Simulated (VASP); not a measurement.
Here is a VASP 6.6.1 calculation.

INCAR

```
PREC = Accurate ; ENCUT = 500
EDIFF = 1E-6 ; ISMEAR = -1
SIGMA = 0.02 ; LREAL = F
LASPH = T ; NELM = 120
ALGO = Normal ; ISIF = 2
LWAVE = F ; LCHARG = F
GGA = PE ; NBANDS = 20
GGA_COMPAT = F
```

KPOINTS

```
Automatic mesh
0
Gamma
  6 6 6
```

POSCAR

```
WS2
1.0
    0.0000000000      2.9311595465      2.9311595465
    2.9311595465      0.0000000000      2.9311595465
    2.9311595465      2.9311595465      0.0000000000
W S
1 2
Direct
    0.0000000000      0.0000000000      0.0000000000
    0.2500000000      0.2500000000      0.2500000000
    0.7500000000      0.7500000000      0.7500000000
```

Potentials or basis: VASP PAW PBE potentials, release 64 (W_sv, S).

Run with:

```bash
$ cat potpaw_PBE.64/W_sv/POTCAR potpaw_PBE.64/S/POTCAR > POTCAR
$ mpirun -np 1 vasp_std > vasp.out
```

Problem. Predict the band gap on the k mesh.

Solution. Zero (bands 13 and 14 overlap by 1.18 eV).

Problem. What does it give for the pressure?

Solution. 0.8 GPa.

Caveat: the structure was generated, so it needn't be the stable form of WS2; spin-orbit coupling is left out, which moves the levels of the heavy elements.

The PBE single point behind this (3 atoms in its input) took 16 s of wall time on one MPI rank of Intel Xeon (Emerald Rapids). The host was shared, so the time is rough.
